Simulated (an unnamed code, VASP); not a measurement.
**H in VASP and in the unnamed code**

Contents of INCAR:

```
SYSTEM = H
  PREC = Accurate
  ENCUT = 520
  EDIFF = 1E-6
  ISMEAR = 0
  SIGMA = 0.02
  LREAL = .False.
  LASPH = .True.
  NELM = 60
  ALGO = Normal
  ISIF = 2
  LWAVE = .False.
  LCHARG = .False.
  GGA = PE
  NBANDS = 10
```

The input KPOINTS:

```
Automatic mesh
0
Gamma
  9 9 6
  0 0 0
```

File POSCAR:

```
H
1.0
    3.8098317936      0.0000000000      0.0000000000
   -1.9049158968      3.2994111174      0.0000000000
    0.0000000000      0.0000000000      4.5526438509
H
4
Direct
    0.3333333300      0.6666666700      0.1566808005
    0.6666666700      0.3333333300      0.6566808005
    0.6666666700      0.3333333300      0.8433191995
    0.3333333300      0.6666666700      0.3433191995
```

Input for the unnamed code:

```yaml
crystal:
  lattice:
    - [3.8098317936, 0.0, 0.0]
    - [-1.9049158968, 3.2994111174, 0.0]
    - [0.0, 0.0, 4.5526438509]
  atoms:
    - { symbol: H, position: [0.33333333, 0.66666667, 0.1566808005] }
    - { symbol: H, position: [0.66666667, 0.33333333, 0.6566808005] }
    - { symbol: H, position: [0.66666667, 0.33333333, 0.8433191995] }
    - { symbol: H, position: [0.33333333, 0.66666667, 0.3433191995] }
basis:
  ecutwfc: 420
kpoints:
  mp_grid: { grid: [9, 9, 6] }
hamiltonian:
  xc: pbe
scf:
  occupations: { method: gaussian, width: 0.02 }
output:
  forces: true
  stress: true
  eigenvalues: true
  populations: true
```

Alike in both runs: task single point; functional PBE; k mesh 9 × 9 × 6; occupations gaussian, width 0.02 eV; no spin polarisation.

|  | VASP | unnamed code |
| --- | --- | --- |
| version | VASP 6.6.1 | unnamed code |
| potentials or method | VASP PAW PBE potentials, release 64 (H) | scalar-relativistic, plane waves, PAW |
| plane-wave cutoff (eV) | 520 | 420 |
| valence electrons in the cell | 4 | 4 |

|  | VASP | unnamed code | unnamed code less VASP |
| --- | --- | --- | --- |
| gap on the k mesh at the Fermi level (eV) | 8.25 | 8.25 | 0.000 |
| least direct gap on the mesh (eV) | 8.25 | 8.25 | 0.000 |
| pressure (GPa) | -3.9 | -3.8 | +0.13 |
| traceless stress, the component that is largest in VASP (GPa) | -7.88 | -7.90 | -0.016 |
| rms of the force components (eV/Å) | 1.454 | 1.456 | +0.0021 |

Atom by atom the forces differ by 0.002 eV/Å (rms over components). With one functional, cell and mesh, what is left measures potentials, basis and numerics.

How long it took:

|  | VASP | unnamed code |
| --- | --- | --- |
| wall time | not given | 3.1 s |
| run on | 1 core | 1 thread |
| processor | Intel Xeon 8259CL | not recorded |
| launch command | `mpirun -np 1 vasp_std > vasp.out` | `dft run input.yaml --threads 1 --pin off --max-ram 1331MiB --backend cpu --events-out ev --progress --plain --runs-dir out` |

Each run was timed once on a shared host, so it is rough. A run may also have computed things that aren't shown. The unnamed code was a development build. These times show the scale of the cost.
